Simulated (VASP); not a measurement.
Set up this calculation in VASP 6.6.1, as the native input.

```
Task                   : single point
Functional             : PBE
Potentials or basis    : VASP PAW PBE potentials, release 64 (N_h)
Cutoff                 : 910 eV
k mesh                 : 1 × 1 × 1
Occupations            : fermi-dirac, width 0.01 eV
Spin                   : no spin polarisation
Dipole correction      : no
Second run             : hard_potentials
Further INCAR settings : ALGO = Normal; EDIFF = 1e-06; NBANDS = 12; NELMDL = -8
```

The structure of N2 lies in POSCAR:

```
N
1.0
   12.0000000000      0.0000000000      0.0000000000
    0.0000000000     12.3000000000      0.0000000000
    0.0000000000      0.0000000000     12.6000000000
N
2
Direct
    0.5000000000      0.5000000000      0.4562642373
    0.5000000000      0.5000000000      0.5437357627
```

The input as run:

INCAR

```
SYSTEM = N
PREC = Accurate ; ENCUT = 910
EDIFF = 1E-6 ; ISMEAR = -1
SIGMA = 0.01 ; LREAL = .FALSE.
LASPH = .TRUE. ; NELM = 120
ALGO = Normal ; ISIF = 2
LWAVE = .FALSE. ; LCHARG = .FALSE.
GGA = PE ; NBANDS = 12
GGA_COMPAT = .FALSE. ; NELMDL = -8
```

KPOINTS

```
regular mesh
0
G
  1 1 1
  0 0 0
```

Potentials or basis: VASP PAW PBE potentials, release 64 (N_h).

Command:

```console
$ cat potpaw_PBE.64/N_h/POTCAR > POTCAR
$ mpirun -np 1 vasp_gam > vasp.out
```

It gave:

```json
{
 "Largest force": "0.072 eV/Å",
 "Gap between the frontier levels": "8.25 eV"
}
```

It took 5.2 min on 1 thread of Intel(R) Xeon(R) Platinum 8488C (Sapphire Rapids), with other jobs on the host, peak memory 2.4 GiB.
